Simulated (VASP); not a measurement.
# Ta2C in VASP: single point with r2SCAN

Aim: the single point of Ta2C with r2SCAN.

All numbers are computed with VASP 6.6.1; they aren't measurements. Logs are shortened: lines on timing, memory, paths and dates and some standing lists are left out, and cuts for length are marked.

### 1 The cell of the first run

The cell holds a slab with vacuum, 15 atoms: a = 3.110 Å, b = 4.942 Å, c = 27.570 Å, α = 90.00°, β = 90.00°, γ = 90.00°.

### 2 Single point, r2SCAN

POSCAR

```
Ta2C
1.0
    3.1101644559      0.0000000000      0.0000000000
    0.0000000000      4.9422989471      0.0000000000
    0.0000000000      0.0000000000     27.5695800007
Ta C
10 5
Direct
    0.0000000000      0.2535635792      0.2720389647
    0.0000000000      0.7464364208      0.3371706891
    0.5000000000      0.2535635792      0.3697365512
    0.5000000000      0.7464364208      0.4348682756
    0.0000000000      0.2535635792      0.4674341378
    0.0000000000      0.7464364208      0.5325658622
    0.5000000000      0.2535635792      0.5651317244
    0.5000000000      0.7464364208      0.6302634488
    0.0000000000      0.2535635792      0.6628293109
    0.0000000000      0.7464364208      0.7279610353
    0.5000000000      0.0000000000      0.3046048269
    0.0000000000      0.0000000000      0.4023024134
    0.5000000000      0.0000000000      0.5000000000
    0.0000000000      0.0000000000      0.5976975866
    0.5000000000      0.0000000000      0.6953951731
```

INCAR.step1

```
PREC = Accurate ; ENCUT = 520
ISMEAR = 0 ; SIGMA = 0.1
LREAL = Auto ; LASPH = T
NELM = 80 ; LDIPOL = T
IDIPOL = 3 ; DIPOL = 0.5 0.5 0.500
NBANDS = 78 ; GGA = PE
ALGO = Normal ; EDIFF = 1E-4
LWAVE = T ; LCHARG = F
```

INCAR.step2

```
PREC = Accurate ; ENCUT = 520
EDIFF = 1E-6 ; ISMEAR = 0
SIGMA = 0.1 ; LREAL = Auto
LASPH = T ; NELM = 80
ALGO = Normal ; ISIF = 2
LWAVE = F ; LCHARG = T
LDIPOL = T ; IDIPOL = 3
DIPOL = 0.5 0.5 0.500 ; METAGGA = R2SCAN
LMIXTAU = T ; LELF = T
LVHAR = T ; LVACPOTAV = T
NBANDS = 78 ; ISTART = 1
```

KPOINTS

```
Automatic mesh
0
Gamma
  11 7 1
```

Potentials or basis: VASP PAW PBE potentials, release 64 (Ta_pv, C).

Launch:

```
cat potpaw_PBE.64/Ta_pv/POTCAR potpaw_PBE.64/C/POTCAR > POTCAR
cp INCAR.step1 INCAR
mpirun -np 1 vasp_std > vasp.out
cp INCAR.step2 INCAR
mpirun -np 1 vasp_std > vasp.out
```

OUTCAR:

```text
PREC = Accurate
   ENCUT = 520
   EDIFF = 1E-6
   ISMEAR = 0
   LREAL = Auto
   LASPH = T
   NELM = 80
   ISIF = 2
   METAGGA = R2SCAN
   ISTART = 1

 ion  position               nearest neighbor table
   1  0.000  0.254  0.272-  11 2.19  11 2.19   2 3.03   2 3.08   3 3.11   3 3.11
   2  0.000  0.746  0.337-  12 2.19  11 2.19  11 2.19   3 3.03   3 3.03   1 3.03   3 3.08   3 3.08
                             1 3.08   4 3.11   4 3.11
   3  0.500  0.254  0.370-  11 2.19  12 2.19  12 2.19   2 3.03   2 3.03   4 3.03   2 3.08   2 3.08
                             4 3.08   1 3.11   1 3.11   5 3.11   5 3.11
   4  0.500  0.746  0.435-  12 2.19  12 2.19  13 2.19   5 3.03   5 3.03   3 3.03   5 3.08   5 3.08
                             3 3.08   2 3.11   2 3.11   6 3.11   6 3.11
   5  0.000  0.254  0.467-  13 2.19  13 2.19  12 2.19   4 3.03   4 3.03   6 3.03   4 3.08   4 3.08
                             6 3.08   3 3.11   7 3.11   7 3.11   3 3.11
   6  0.000  0.746  0.533-  13 2.19  13 2.19  14 2.19   7 3.03   7 3.03   5 3.03   7 3.08   7 3.08
                             5 3.08   4 3.11   8 3.11   8 3.11   4 3.11
   7  0.500  0.254  0.565-  14 2.19  14 2.19  13 2.19   6 3.03   6 3.03   8 3.03   6 3.08   6 3.08
                             8 3.08   9 3.11   9 3.11   5 3.11   5 3.11
   8  0.500  0.746  0.630-  15 2.19  14 2.19  14 2.19   9 3.03   9 3.03   7 3.03   9 3.08   9 3.08
                             7 3.08  10 3.11  10 3.11   6 3.11   6 3.11
   9  0.000  0.254  0.663-  14 2.19  15 2.19  15 2.19   8 3.03   8 3.03  10 3.03   8 3.08   8 3.08
                            10 3.08   7 3.11   7 3.11
  10  0.000  0.746  0.728-  15 2.19  15 2.19   9 3.03   9 3.08   8 3.11   8 3.11
  11  0.500  0.000  0.305-   3 2.19   1 2.19   1 2.19   2 2.19   2 2.19
  12  0.000  0.000  0.402-   2 2.19   3 2.19   4 2.19   3 2.19   4 2.19   5 2.19
  13  0.500  0.000  0.500-   5 2.19   6 2.19   5 2.19   6 2.19   4 2.19   7 2.19
  14  0.000  0.000  0.598-   9 2.19   8 2.19   7 2.19   7 2.19   8 2.19   6 2.19
  15  0.500  0.000  0.695-   8 2.19  10 2.19  10 2.19   9 2.19   9 2.19

  LATTYP: Found a simple orthorhombic cell.
 ALAT       =     3.1101644559
 B/A-ratio  =     1.5890796185
 C/A-ratio  =     8.8643479763

  Lattice vectors:

 A1 = (   3.1101644559,   0.0000000000,   0.0000000000)
 A2 = (   0.0000000000,   4.9422989471,   0.0000000000)
 A3 = (   0.0000000000,   0.0000000000,  27.5695800007)

Analysis of symmetry for initial positions (statically):
=====================================================================
 Subroutine PRICEL returns:
 Original cell was already a primitive cell.

 Routine SETGRP: Setting up the symmetry group for a
 simple orthorhombic supercell.

 Subroutine GETGRP returns: Found  4 space group operations
 (whereof  4 operations were pure point group operations)
 out of a pool of  8 trial point group operations.

The static configuration has the point symmetry C_2h.

Analysis of symmetry for dynamics (positions and initial velocities):
=====================================================================
 Subroutine PRICEL returns:
 Original cell was already a primitive cell.

 Routine SETGRP: Setting up the symmetry group for a
 simple orthorhombic supercell.

 Subroutine GETGRP returns: Found  4 space group operations
 (whereof  4 operations were pure point group operations)
 out of a pool of  8 trial point group operations.

The dynamic configuration has the point symmetry C_2h.

 Subroutine INISYM returns: Found  4 space group operations
 (whereof  4 operations are pure point group operations),
 and found     1 'primitive' translations

----------------------------------------------------------------------------------------

                                     Primitive cell

  volume of cell :     423.7820

  direct lattice vectors                    reciprocal lattice vectors
     3.110164456  0.000000000  0.000000000     0.321526406  0.000000000  0.000000000
     0.000000000  4.942298947  0.000000000     0.000000000  0.202334988  0.000000000
     0.000000000  0.000000000 27.569580001     0.000000000  0.000000000  0.036271862

  length of vectors
     3.110164456  4.942298947 27.569580001     0.321526406  0.202334988  0.036271862

  position of ions in fractional coordinates (direct lattice)
     0.000000000  0.253563579  0.272038965
     0.000000000  0.746436421  0.337170689
     0.500000000  0.253563579  0.369736551
     0.500000000  0.746436421  0.434868276
     0.000000000  0.253563579  0.467434138
     0.000000000  0.746436421  0.532565862
     0.500000000  0.253563579  0.565131724
     0.500000000  0.746436421  0.630263449
     0.000000000  0.253563579  0.662829311
     0.000000000  0.746436421  0.727961035
     0.500000000  0.000000000  0.304604827
     0.000000000  0.000000000  0.402302413
     0.500000000  0.000000000  0.500000000
     0.000000000  0.000000000  0.597697587
     0.500000000  0.000000000  0.695395173

  ion indices of the primitive-cell ions
   primitive index   ion index
                 1           1
                 2           2
                 3           3
                 4           4
                 5           5
                 6           6
                 7           7
                 8           8
                 9           9
                10          10
                11          11
                12          12
                13          13
                14          14
                15          15

----------------------------------------------------------------------------------------

 KPOINTS: Automatic mesh

Automatic generation of k-mesh.
 Grid dimensions read from file:
 generate k-points for:   11    7    1

 Generating k-lattice:

  Cartesian coordinates                     Fractional coordinates (reciprocal lattice)
     0.029229673  0.000000000  0.000000000     0.090909091  0.000000000  0.000000000
     0.000000000  0.028904998  0.000000000     0.000000000  0.142857143  0.000000000
     0.000000000  0.000000000  0.036271862     0.000000000  0.000000000  1.000000000

  Length of vectors
     0.029229673  0.028904998  0.036271862

  Shift w.r.t. Gamma in fractional coordinates (k-lattice)
     0.000000000  0.000000000  0.000000000

 Subroutine IBZKPT returns following result:
 ===========================================

 Found     24 irreducible k-points:

 Following reciprocal coordinates:
            Coordinates               Weight
  0.000000  0.000000  0.000000      1.000000
  0.090909  0.000000  0.000000      2.000000
  0.181818  0.000000  0.000000      2.000000
  0.272727  0.000000  0.000000      2.000000
  0.363636  0.000000  0.000000      2.000000
  0.454545  0.000000  0.000000      2.000000
[... 16 lines left out ...]
  0.363636  0.428571  0.000000      4.000000
  0.454545  0.428571  0.000000      4.000000
   k-points           NKPTS =     24   k-points in BZ     NKDIM =     24   number of bands    NBANDS=     78
   number of dos      NEDOS =    301   number of ions     NIONS =     15
   total plane-waves  NPLWV = 201600
   dimension x,y,z NGX =    24 NGY =   40 NGZ =  210
   dimension x,y,z NGXF=    48 NGYF=   80 NGZF=  420
   ions per type =              10   5
   NGX,Y,Z   is equivalent  to a cutoff of  12.83, 13.45, 12.66 a.u.
   NGXF,Y,Z  is equivalent  to a cutoff of  25.66, 26.91, 25.33 a.u.
 SYSTEM =  unknown system
   PREC   = accura    normal or accurate (medium, high low for compatibility)
   ISTART =      1    job   : 0-new  1-cont  2-samecut
   ICHARG =      0    charge: 1-file 2-atom 10-const
   ISPIN  =      1    spin polarized calculation?
   LNONCOLLINEAR =      F non collinear calculations
   LSORBIT =      F    spin-orbit coupling
   LASPH  =      T    aspherical Exc in radial PAW
   ENCUT  =  520.0 eV  38.22 Ry    6.18 a.u.   5.78  9.19 51.26*2*pi/ulx,y,z
   NELM   =     80;   NELMIN=  2; NELMDL=  0     # of ELM steps
   EDIFF  = 0.1E-05   stopping-criterion for ELM
   LREAL  =      T    real-space projection
   EDIFFG = 0.1E-04   stopping-criterion for IOM
   NSW    =      0    number of steps for IOM
   IBRION =     -1    ionic relax: 0-MD 1-quasi-New 2-CG
   NFREE  =      0    steps in history (QN), initial steepest desc. (CG)
   ISIF   =      2    stress and relaxation
   ISYM   =      2    0-nonsym 1-usesym 2-fastsym
   POTIM  = 0.5000    time-step for ionic-motion
   TEBEG  =    0.0;   TEEND  =   0.0 temperature during run
   PSTRESS=    0.0 pullay stress
   NELECT =     130.0000    total number of electrons
   NUPDOWN=      -1.0000    fix difference up-down
   EMIN   =  10.00;   EMAX   =-10.00  energy-range for DOS
   EFERMI =   0.00;   METHOD = LEGACY
   ISMEAR =     0;   SIGMA  =   0.10  broadening in eV -4-tet -1-fermi 0-gaus
   EFERMI_NEDOS =   21; number of points for ismear=-14 and -15
   IALGO  =     38    algorithm
   IMIX   =      4    mixing-type and parameters
     AMIX     =   0.40;   BMIX     =  1.00
     AMIX_MAG =   1.60;   BMIX_MAG =  1.00
  volume/ion in A,a.u.               =      28.25       190.65
  Fermi-wavevector in a.u.,A,eV,Ry     =   1.104100  2.086447 16.586005  1.219037
  Thomas-Fermi vector in A             =   2.240568
   LORBIT       =      0    0 simple, 1 ext, 2 COOP (PROOUT), +10 PAW based schemes
   METAGGA = R2SCAN    functional components
   LHFCALC =     F    Hartree Fock is set to
   AEXX    =    0.0000 exact exchange contribution
   IVDW    =     0    specifies the selected vdW correction
   LEPSILON=     F    determine dielectric tensor
   LRPA    =     F    only Hartree local field effects (RPA)
 non-spin polarized calculation
 Gauss-broadening in eV      SIGMA  =   0.10
  energy-cutoff  :      520.00
  volume of cell :      423.78
 maximum number of plane-waves:     11460
 NGX is ok and might be reduce to    24

 dipolmoment           0.000000      0.000000     -0.000000 electrons x Angstroem

 number of electron     130.0000012 magnetization

 dipolmoment           0.000000      0.000000      0.000000 electrons x Angstroem

 Free energy of the ion-electron system (eV)
  ---------------------------------------------------
  ext. energy  EPLUGINS =         0.00000000
  ---------------------------------------------------
  free energy    TOTEN  =      -537.61865671 eV

  energy without entropy =     -537.57338108  energy(sigma->0) =     -537.59601890

 E-fermi :   1.2638     XC(G=0):  -7.6733

 val. band max:        1.2613849540   @ k =   0.0909   0.1429   0.0000
 cond. band min:       1.2818881107   @ k =   0.0000   0.0000   0.0000
 fundamental gap:      0.0205031567
 Fermi energy:         1.2638372463

 k-point     1 :       0.0000    0.0000    0.0000
  band No.  band energies     occupation
      1     -35.0971      2.00000
      2     -35.0958      2.00000
      3     -34.9107      2.00000
      4     -34.8952      2.00000
      5     -34.8242      2.00000
      6     -34.7225      2.00000
[... 69 lines left out ...]
     76       3.3943      0.00000
     77       3.4137      0.00000
[... 1838 lines left out ...]
     76       3.9219      0.00000
     77       4.0579      0.00000
 [bands above 77 left out]

------------------------ aborting loop because EDIFF is reached ----------------------------------------

  FORCE on cell =-STRESS in cart. coord.  units (eV):
  Direction    XX          YY          ZZ          XY          YZ          ZX
  --------------------------------------------------------------------------------------
  -------------------------------------------------------------------------------------
  Total      -14.6904565     -7.0766092     -4.5487167      0.0000000      2.3455128      0.0000000
  in kB      -55.5396781    -26.7542807    -17.1971689      0.0000000      8.8675955      0.0000000
  external PRESSURE =     -33.1637092 kB  Pullay stress =       0.0000000 kB

 VOLUME and BASIS-vectors are now :
 -----------------------------------------------------------------------------
  energy-cutoff  :      520.00
  volume of cell :      423.78
      direct lattice vectors                 reciprocal lattice vectors
     3.110164456  0.000000000  0.000000000     0.321526406  0.000000000  0.000000000
     0.000000000  4.942298947  0.000000000     0.000000000  0.202334988  0.000000000
     0.000000000  0.000000000 27.569580001     0.000000000  0.000000000  0.036271862

 POSITION                                       TOTAL-FORCE (eV/Angst)
 -----------------------------------------------------------------------------------
      0.00000      1.25319      7.50000         0.000000     -1.035563      2.444865
      0.00000      3.68911      9.29565         0.000000      0.578470     -1.373527
      1.55508      1.25319     10.19348         0.000000      0.322898      0.104969
      1.55508      3.68911     11.98914         0.000000     -0.163190     -0.064768
      0.00000      1.25319     12.88696         0.000000      0.092906      0.186834
      0.00000      3.68911     14.68262         0.000000     -0.092906     -0.186834
      1.55508      1.25319     15.58044         0.000000      0.163190      0.064768
      1.55508      3.68911     17.37610         0.000000     -0.322898     -0.104969
      0.00000      1.25319     18.27393         0.000000     -0.578470      1.373527
      0.00000      3.68911     20.06958         0.000000      1.035563     -2.444865
      1.55508      0.00000      8.39783         0.000000      0.425277     -1.310685
      0.00000      0.00000     11.09131         0.000000     -0.187748     -0.146031
      1.55508      0.00000     13.78479         0.000000      0.000000      0.000000
      0.00000      0.00000     16.47827        -0.000000      0.187748      0.146031
      1.55508      0.00000     19.17175        -0.000000     -0.425277      1.310685
 -----------------------------------------------------------------------------------
    total drift:                                0.000000      0.000000      0.000000

  FREE ENERGIE OF THE ION-ELECTRON SYSTEM (eV)
  ---------------------------------------------------
  free  energy   TOTEN  =      -537.6186567117 eV

  energy  without entropy=     -537.5733810850  energy(sigma->0) =     -537.59601890

 vacuum level on the upper side and lower side of the slab         5.174         5.174
```

It took 2.5 h on 1 thread of Oxide Virtual Turin-like, shared host; peak memory 0.79 GiB.

Results:

```
Free energy            : -537.6187 eV
Largest force          : 2.655 eV/Å
Band gap on the k mesh : zero (bands 65 and 66 overlap by 0.24 eV)
```

Forces in eV/Å, atoms in the order of the input:
```
Ta   0.000 -1.036  2.445
Ta   0.000  0.578 -1.374
Ta   0.000  0.323  0.105
Ta   0.000 -0.163 -0.065
Ta   0.000  0.093  0.187
Ta   0.000 -0.093 -0.187
Ta   0.000  0.163  0.065
Ta   0.000 -0.323 -0.105
Ta   0.000 -0.578  1.374
Ta   0.000  1.036 -2.445
C    0.000  0.425 -1.311
C    0.000 -0.188 -0.146
C    0.000  0.000  0.000
C    0.000  0.188  0.146
C    0.000 -0.425  1.311
```

Caveat: the PAW data sets were made with another functional, which shifts forces and pressure a little; spin-orbit coupling is left out, which moves the levels of the heavy elements.

The gap in the log of VASP goes by the Fermi energy; the results here count the filled bands.